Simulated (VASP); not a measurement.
# W (Im-3m) in VASP: a series of runs

W is run at these levels: PBE; tasks: single point, relaxation of cell and atoms.

Everything below comes from runs of VASP 6.6.1. Logs are shortened: lines on timing, memory, paths and dates and some standing lists are left out, and cuts for length are marked.

### Step 1. The cell of the first run

The structure is cubic, space group Im-3m (No. 229). Conventional cell: a = 3.184 Å, b = 3.184 Å, c = 3.184 Å, α = 90.00°, β = 90.00°, γ = 90.00°. Within 3.6 Å of W (site symmetry m-3m) lie 14 W at 2.76 to 3.18 Å.

### Step 2. Single point, PBE

INCAR

```
PREC = Accurate
ENCUT = 500
EDIFF = 1E-6
ISMEAR = 0
SIGMA = 0.1
LREAL = F
LASPH = T
NELM = 120
ALGO = Normal
ISIF = 2
LWAVE = F
LCHARG = F
GGA = PE
NBANDS = 13
GGA_COMPAT = F
```

KPOINTS

```
regular mesh
0
Gamma
  18 18 18
```

POSCAR

```
W
1.0
   -1.5918580594      1.5918580594      1.5918580594
    1.5918580594     -1.5918580594      1.5918580594
    1.5918580594      1.5918580594     -1.5918580594
W
1
Direct
    0.0000000000      0.0000000000      0.0000000000
```

Potentials or basis: VASP PAW PBE potentials, release 64 (W_sv).

Started as:

```
> cat potpaw_PBE.64/W_sv/POTCAR > POTCAR
> mpirun -np 1 vasp_std > vasp.out
```

OUTCAR:

```text
PREC = Accurate
   ENCUT = 500
   EDIFF = 1E-6
   ISMEAR = 0
   LREAL = F
   LASPH = T
   NELM = 120
   ISIF = 2
   GGA = PE

 ion  position               nearest neighbor table
   1  0.000  0.000  0.000-

  LATTYP: Found a body centered cubic cell.
 ALAT       =     3.1837161188

  Lattice vectors:

 A1 = (  -1.5918580594,   1.5918580594,   1.5918580594)
 A2 = (   1.5918580594,  -1.5918580594,   1.5918580594)
 A3 = (   1.5918580594,   1.5918580594,  -1.5918580594)

Analysis of symmetry for initial positions (statically):
=====================================================================
 Subroutine PRICEL returns:
 Original cell was already a primitive cell.

 Routine SETGRP: Setting up the symmetry group for a
 body centered cubic supercell.

 Subroutine GETGRP returns: Found 48 space group operations
 (whereof 48 operations were pure point group operations)
 out of a pool of 48 trial point group operations.

The static configuration has the point symmetry O_h .

Analysis of symmetry for dynamics (positions and initial velocities):
=====================================================================
 Subroutine PRICEL returns:
 Original cell was already a primitive cell.

 Routine SETGRP: Setting up the symmetry group for a
 body centered cubic supercell.

 Subroutine GETGRP returns: Found 48 space group operations
 (whereof 48 operations were pure point group operations)
 out of a pool of 48 trial point group operations.

The dynamic configuration has the point symmetry O_h .

 Subroutine INISYM returns: Found 48 space group operations
 (whereof 48 operations are pure point group operations),
 and found     1 'primitive' translations

----------------------------------------------------------------------------------------

                                     Primitive cell

  volume of cell :      16.1352

  direct lattice vectors                    reciprocal lattice vectors
    -1.591858059  1.591858059  1.591858059     0.000000000  0.314098356  0.314098356
     1.591858059 -1.591858059  1.591858059     0.314098356  0.000000000  0.314098356
     1.591858059  1.591858059 -1.591858059     0.314098356  0.314098356  0.000000000

  length of vectors
     2.757179037  2.757179037  2.757179037     0.444202155  0.444202155  0.444202155

  position of ions in fractional coordinates (direct lattice)
     0.000000000  0.000000000  0.000000000

  ion indices of the primitive-cell ions
   primitive index   ion index
                 1           1

----------------------------------------------------------------------------------------

 KPOINTS: regular mesh

Automatic generation of k-mesh.
 Grid dimensions read from file:
 generate k-points for:   18   18   18

 Generating k-lattice:

  Cartesian coordinates                     Fractional coordinates (reciprocal lattice)
     0.000000000  0.017449909  0.017449909     0.055555556  0.000000000  0.000000000
     0.017449909  0.000000000  0.017449909     0.000000000  0.055555556  0.000000000
     0.017449909  0.017449909  0.000000000     0.000000000  0.000000000  0.055555556

  Length of vectors
     0.024677898  0.024677898  0.024677898

  Shift w.r.t. Gamma in fractional coordinates (k-lattice)
     0.000000000  0.000000000  0.000000000

 Subroutine IBZKPT returns following result:
 ===========================================

 Found    195 irreducible k-points:

 Following reciprocal coordinates:
            Coordinates               Weight
  0.000000  0.000000  0.000000      1.000000
  0.055556  0.000000  0.000000     12.000000
  0.111111  0.000000  0.000000     12.000000
  0.166667  0.000000  0.000000     12.000000
  0.222222  0.000000  0.000000     12.000000
  0.277778  0.000000  0.000000     12.000000
[... 16 lines left out ...]
  0.333333  0.111111  0.000000     48.000000
  0.388889  0.111111  0.000000     48.000000
 [... further k-points ...]
   k-points           NKPTS =    195   k-points in BZ     NKDIM =    195   number of bands    NBANDS=     13
   number of dos      NEDOS =    301   number of ions     NIONS =      1
   total plane-waves  NPLWV =   8000
   dimension x,y,z NGX =    20 NGY =   20 NGZ =   20
   dimension x,y,z NGXF=    40 NGYF=   40 NGZF=   40
   ions per type =               1
   NGX,Y,Z   is equivalent  to a cutoff of  12.06, 12.06, 12.06 a.u.
   NGXF,Y,Z  is equivalent  to a cutoff of  24.12, 24.12, 24.12 a.u.
 SYSTEM =  unknown system
   PREC   = accura    normal or accurate (medium, high low for compatibility)
   ISTART =      0    job   : 0-new  1-cont  2-samecut
   ICHARG =      2    charge: 1-file 2-atom 10-const
   ISPIN  =      1    spin polarized calculation?
   LNONCOLLINEAR =      F non collinear calculations
   LSORBIT =      F    spin-orbit coupling
   LASPH  =      T    aspherical Exc in radial PAW
   ENCUT  =  500.0 eV  36.75 Ry    6.06 a.u.   5.03  5.03  5.03*2*pi/ulx,y,z
   NELM   =    120;   NELMIN=  2; NELMDL= -5     # of ELM steps
   EDIFF  = 0.1E-05   stopping-criterion for ELM
   LREAL  =      F    real-space projection
   EDIFFG = 0.1E-04   stopping-criterion for IOM
   NSW    =      0    number of steps for IOM
   IBRION =     -1    ionic relax: 0-MD 1-quasi-New 2-CG
   NFREE  =      0    steps in history (QN), initial steepest desc. (CG)
   ISIF   =      2    stress and relaxation
   ISYM   =      2    0-nonsym 1-usesym 2-fastsym
   POTIM  = 0.5000    time-step for ionic-motion
   TEBEG  =    0.0;   TEEND  =   0.0 temperature during run
   PSTRESS=    0.0 pullay stress
   NELECT =      14.0000    total number of electrons
   NUPDOWN=      -1.0000    fix difference up-down
   EMIN   =  10.00;   EMAX   =-10.00  energy-range for DOS
   EFERMI =   0.00;   METHOD = LEGACY
   ISMEAR =     0;   SIGMA  =   0.10  broadening in eV -4-tet -1-fermi 0-gaus
   EFERMI_NEDOS =   21; number of points for ismear=-14 and -15
   IALGO  =     38    algorithm
   IMIX   =      4    mixing-type and parameters
     AMIX     =   0.40;   BMIX     =  1.00
     AMIX_MAG =   1.60;   BMIX_MAG =  1.00
  volume/ion in A,a.u.               =      16.14       108.89
  Fermi-wavevector in a.u.,A,eV,Ry     =   1.561444  2.950702 33.172479  2.438108
  Thomas-Fermi vector in A             =   2.664509
   LORBIT       =      0    0 simple, 1 ext, 2 COOP (PROOUT), +10 PAW based schemes
   GGA     = PE    functional components
   LHFCALC =     F    Hartree Fock is set to
   AEXX    =    0.0000 exact exchange contribution
   IVDW    =     0    specifies the selected vdW correction
   LEPSILON=     F    determine dielectric tensor
   LRPA    =     F    only Hartree local field effects (RPA)
 non-spin polarized calculation
 Gauss-broadening in eV      SIGMA  =   0.10
  energy-cutoff  :      500.00
  volume of cell :       16.14
 maximum number of plane-waves:       420
   NGX =  9   NGY =  9   NGZ =  9

 number of electron      14.0000000 magnetization

 Free energy of the ion-electron system (eV)
  ---------------------------------------------------
  ext. energy  EPLUGINS =         0.00000000
  ---------------------------------------------------
  free energy    TOTEN  =       -12.95107999 eV

  energy without entropy =      -12.94750700  energy(sigma->0) =      -12.94929350

 E-fermi :  11.1874     XC(G=0): -13.5400

 val. band max:       11.1832962368   @ k =  -0.2778   0.3333   0.2222
 cond. band min:      11.1995624552   @ k =   0.5000   0.5000   0.2222
 fundamental gap:      0.0162662185
 Fermi energy:        11.1874328889

 k-point     1 :       0.0000    0.0000    0.0000
  band No.  band energies     occupation
      1     -63.0132      2.00000
      2     -26.6011      2.00000
      3     -26.6011      2.00000
      4     -26.6011      2.00000
      5       1.6497      2.00000
      6       9.9916      2.00000
      7       9.9916      2.00000
      8       9.9916      2.00000
      9      13.4104      0.00000
     10      13.4104      0.00000
     11      25.6647      0.00000
     12      25.6647      0.00000
     13      25.6647      0.00000

 k-point     2 :       0.0556    0.0000    0.0000
  band No.  band energies     occupation
      1     -63.0096      2.00000
      2     -26.6407      2.00000
      3     -26.6135      2.00000
      4     -26.6013      2.00000
      5       1.7964      2.00000
      6       9.9023      2.00000
      7       9.9718      2.00000
      8      10.1325      2.00000
      9      13.2668      0.00000
     10      13.4113      0.00000
     11      25.7901      0.00000
     12      25.9146      0.00000
     13      26.0227      0.00000

 k-point     3 :       0.1111    0.0000    0.0000
  band No.  band energies     occupation
      1     -62.9989      2.00000
      2     -26.7534      2.00000
      3     -26.6490      2.00000
      4     -26.6018      2.00000
      5       2.2207      2.00000
      6       9.6556      2.00000
      7       9.8859      2.00000
      8      10.5511      2.00000
      9      12.9584      0.00000
     10      13.4209      0.00000
     11      26.1032      0.00000
     12      26.6414      0.00000
     13      26.9346      0.00000
[... 305 lines left out ...]
 k-point    23 :       0.3333    0.1111    0.0000
  band No.  band energies     occupation
      1     -62.8995      2.00000
      2     -27.6572      2.00000
      3     -26.9885      2.00000
      4     -26.6597      2.00000
      5       5.4474      2.00000
      6       7.9935      2.00000
      7       9.8630      2.00000
      8      13.0950      0.00000
      9      14.2491      0.00000
     10      16.4439      0.00000
     11      22.9930      0.00000
     12      24.4132      0.00000
     13      28.7473      0.00000

 k-point    24 :       0.3889    0.1111    0.0000
  band No.  band energies     occupation
      1     -62.8892      2.00000
      2     -27.7406      2.00000
      3     -27.0299      2.00000
      4     -26.6610      2.00000
      5       5.4550      2.00000
      6       7.8546      2.00000
      7      10.5750      2.00000
      8      13.1764      0.00000
      9      14.4706      0.00000
     10      17.4635      0.00000
     11      21.8627      0.00000
     12      23.6646      0.00000
     13      27.7455      0.00000

 [... further k-points ...]

------------------------ aborting loop because EDIFF is reached ----------------------------------------

  FORCE on cell =-STRESS in cart. coord.  units (eV):
  Direction    XX          YY          ZZ          XY          YZ          ZX
  --------------------------------------------------------------------------------------
  -------------------------------------------------------------------------------------
  Total        0.0433485      0.0433485      0.0433485      0.0000000      0.0000000     -0.0000000
  in kB        4.3043927      4.3043927      4.3043927      0.0000000      0.0000000     -0.0000000
  external PRESSURE =       4.3043927 kB  Pullay stress =       0.0000000 kB

 VOLUME and BASIS-vectors are now :
 -----------------------------------------------------------------------------
  energy-cutoff  :      500.00
  volume of cell :       16.14
      direct lattice vectors                 reciprocal lattice vectors
    -1.591858059  1.591858059  1.591858059     0.000000000  0.314098356  0.314098356
     1.591858059 -1.591858059  1.591858059     0.314098356  0.000000000  0.314098356
     1.591858059  1.591858059 -1.591858059     0.314098356  0.314098356  0.000000000

 POSITION                                       TOTAL-FORCE (eV/Angst)
 -----------------------------------------------------------------------------------
      0.00000      0.00000      0.00000         0.000000      0.000000      0.000000
 -----------------------------------------------------------------------------------
    total drift:                                0.000000      0.000000      0.000000

  FREE ENERGIE OF THE ION-ELECTRON SYSTEM (eV)
  ---------------------------------------------------
  free  energy   TOTEN  =       -12.9510799900 eV

  energy  without entropy=      -12.9475070004  energy(sigma->0) =      -12.94929350
```

Wall time 25 s (1 thread of Intel Xeon 8481C, shared host); peak memory 0.15 GiB.

What came out:

```
Free energy            : -12.9511 eV
Pressure               : 0.4 GPa
Band gap on the k mesh : zero (bands 7 and 8 overlap by 6.24 eV)
```

Caveat: spin-orbit coupling is left out, which moves the levels of the heavy elements.

### Step 3. Relaxation of cell and atoms, PBE

INCAR

```
SYSTEM = W
ALGO = Normal ; EDIFF = 1E-7
EDIFFG = -0.002 ; ENCUT = 500
GGA = PE ; GGA_COMPAT = .FALSE.
IBRION = 2 ; ISIF = 3
ISMEAR = 0 ; LASPH = .TRUE.
LCHARG = .FALSE. ; LREAL = .FALSE.
LWAVE = .FALSE. ; NELM = 120
NELMIN = 4 ; NSW = 100
PREC = Accurate ; SIGMA = 0.1
```

KPOINTS

```
k-points
0
G
  18 18 18
  0 0 0
```

POSCAR

```
W
1.0
   -1.5926102191      1.5926102191      1.5926102191
    1.5926102191     -1.5926102191      1.5926102191
    1.5926102191      1.5926102191     -1.5926102191
W
1
Direct
    0.0000000000      0.0000000000      0.0000000000
```

Potentials or basis: VASP PAW PBE potentials, release 64 (W_sv).

Started as:

```
> cat potpaw_PBE.64/W_sv/POTCAR > POTCAR
> mpirun -np 1 vasp_std > vasp.out
```

OUTCAR:

```text
SYSTEM = W
   EDIFF = 1E-7
   EDIFFG = -0.002
   ENCUT = 500
   GGA = PE
   IBRION = 2
   ISIF = 3
   ISMEAR = 0
   LASPH = .TRUE.
   LREAL = .FALSE.
   NELM = 120
   NELMIN = 4
   NSW = 100
   PREC = Accurate

 ion  position               nearest neighbor table
   1  0.000  0.000  0.000-

  LATTYP: Found a body centered cubic cell.
 ALAT       =     3.1852204382

  Lattice vectors:

 A1 = (  -1.5926102191,   1.5926102191,   1.5926102191)
 A2 = (   1.5926102191,  -1.5926102191,   1.5926102191)
 A3 = (   1.5926102191,   1.5926102191,  -1.5926102191)

Analysis of symmetry for initial positions (statically):
=====================================================================
 Subroutine PRICEL returns:
 Original cell was already a primitive cell.

 Routine SETGRP: Setting up the symmetry group for a
 body centered cubic supercell.

 Subroutine GETGRP returns: Found 48 space group operations
 (whereof 48 operations were pure point group operations)
 out of a pool of 48 trial point group operations.

[... 167 lines left out ...]

 k-point     1 :       0.0000    0.0000    0.0000
  band No.  band energies     occupation
      1     -63.0353      2.00000
      2     -26.6253      2.00000
      3     -26.6253      2.00000
      4     -26.6253      2.00000
      5       1.6373      2.00000
      6       9.9737      2.00000
      7       9.9737      2.00000
      8       9.9737      2.00000
      9      13.3868      0.00000
     10      13.3868      0.00000
     11      25.6412      0.00000
[... 309 lines left out ...]
 k-point    24 :       0.3889    0.1111    0.0000
  band No.  band energies     occupation
      1     -62.9122      2.00000
      2     -27.7594      2.00000
      3     -27.0520      2.00000
      4     -26.6848      2.00000
      5       5.4428      2.00000
      6       7.8406      2.00000
      7      10.5529      2.00000
      8      13.1525      0.00000
      9      14.4438      0.00000
     10      17.4308      0.00000
     11      21.8223      0.00000

 [... further k-points ...]

------------------------ aborting loop because EDIFF is reached ----------------------------------------

  FORCE on cell =-STRESS in cart. coord.  units (eV):
  Direction    XX          YY          ZZ          XY          YZ          ZX
  --------------------------------------------------------------------------------------
  -------------------------------------------------------------------------------------
  Total        0.0012919      0.0012919      0.0012919     -0.0000000     -0.0000000      0.0000000
  in kB        0.1281005      0.1281005      0.1281005     -0.0000000     -0.0000000      0.0000000
  external PRESSURE =       0.1281005 kB  Pullay stress =       0.0000000 kB

 VOLUME and BASIS-vectors are now :
 -----------------------------------------------------------------------------
  energy-cutoff  :      500.00
  volume of cell :       16.16
      direct lattice vectors                 reciprocal lattice vectors
    -1.592610219  1.592610219  1.592610219     0.000000000  0.313950014  0.313950014
     1.592610219 -1.592610219  1.592610219     0.313950014  0.000000000  0.313950014
     1.592610219  1.592610219 -1.592610219     0.313950014  0.313950014  0.000000000

 POSITION                                       TOTAL-FORCE (eV/Angst)
 -----------------------------------------------------------------------------------
      0.00000      0.00000      0.00000         0.000000      0.000000     -0.000000
 -----------------------------------------------------------------------------------
    total drift:                                0.000000      0.000000      0.000000

  FREE ENERGIE OF THE ION-ELECTRON SYSTEM (eV)
  ---------------------------------------------------
  free  energy   TOTEN  =       -12.9511272602 eV

  energy  without entropy=      -12.9475452550  energy(sigma->0) =      -12.94933626

 reached required accuracy - stopping structural energy minimisation
```

Wall time 49 s (1 thread of Intel Xeon 8481C, shared host); peak memory 0.15 GiB.

What came out:

```yaml
Free_energy: -12.9511 eV
Pressure_after_relaxing: 0.0 GPa
Band_gap_on_the_k_mesh: zero (bands 7 and 8 overlap by 6.23 eV)
```

Final structure:
```xyz
1
Lattice="-1.5926 1.5926 1.5926 1.5926 -1.5926 1.5926 1.5926 1.5926 -1.5926" Properties=species:S:1:pos:R:3 pbc="T T T"
W     0.0000    0.0000    0.0000
```

Caveat: spin-orbit coupling is left out, which moves the levels of the heavy elements.

### Step 4. Single point, PBE

INCAR

```
SYSTEM = W
ALGO = Normal
EDIFF = 1E-6
ENCUT = 500
GGA = PE
GGA_COMPAT = .False.
ISIF = 2
ISMEAR = 0
LASPH = .True.
LCHARG = .False.
LREAL = .False.
LWAVE = .False.
NBANDS = 13
NELM = 120
PREC = Accurate
SIGMA = 0.1
```

KPOINTS

```
k-points
0
Gamma
  8 8 8
  0 0 0
```

POSCAR is that of step 3.

Started as:

```
> cat potpaw_PBE.64/W_sv/POTCAR > POTCAR
> mpirun -np 1 vasp_std > vasp.out
```

Run time: 5.5 s. Hardware: 1 thread of Intel Xeon 8481C, shared host; peak memory 0.12 GiB.

The run converged. Its results:

```
Free energy            : -12.9560 eV
Pressure               : 0.4 GPa
Band gap on the k mesh : zero (bands 7 and 8 overlap by 6.23 eV)
```

Levels at points of the mesh, in eV from the Fermi level:
| k point | band 5 | band 6 | band 7 | band 8 | band 9 | band 10 |
| --- | --- | --- | --- | --- | --- | --- |
| (0.00, 0.00, 0.00) | -9.32 | -0.99 | -0.99 | -0.99 | 2.42 | 2.42 |
| (0.50, 0.00, 0.00) | -5.94 | -3.27 | 0.82 | 2.31 | 3.26 | 6.19 |
| (0.50, 0.50, 0.50) | -5.47 | -5.47 | 5.24 | 5.24 | 5.24 | 8.30 |

Caveat: spin-orbit coupling is left out, which moves the levels of the heavy elements.

### Step 5. Summary

```tsv
task	cell	k mesh	gap on the mesh (eV)	pressure (GPa)
single point	a = 2.757 Å, angles 109.5°, 1 atom	18 × 18 × 18	none	0.4
relaxation of cell and atoms	relaxed from a = 2.758 Å, angles 109.5°, 1 atom	18 × 18 × 18	none	0.0
single point	a = 2.758 Å, angles 109.5°, 1 atom	8 × 8 × 8	none	0.4
```

Alike in all rows: level PBE; potentials or basis VASP PAW PBE potentials, release 64 (W_sv); no spin polarisation; cutoff (eV) 500; smearing gaussian 0.1 eV.

Caveats: spin-orbit coupling is left out, which moves the levels of the heavy elements.

Absolute energies hang on the potentials; compare differences alone.

The gap in the log of VASP goes by the Fermi energy; the results here count the filled bands.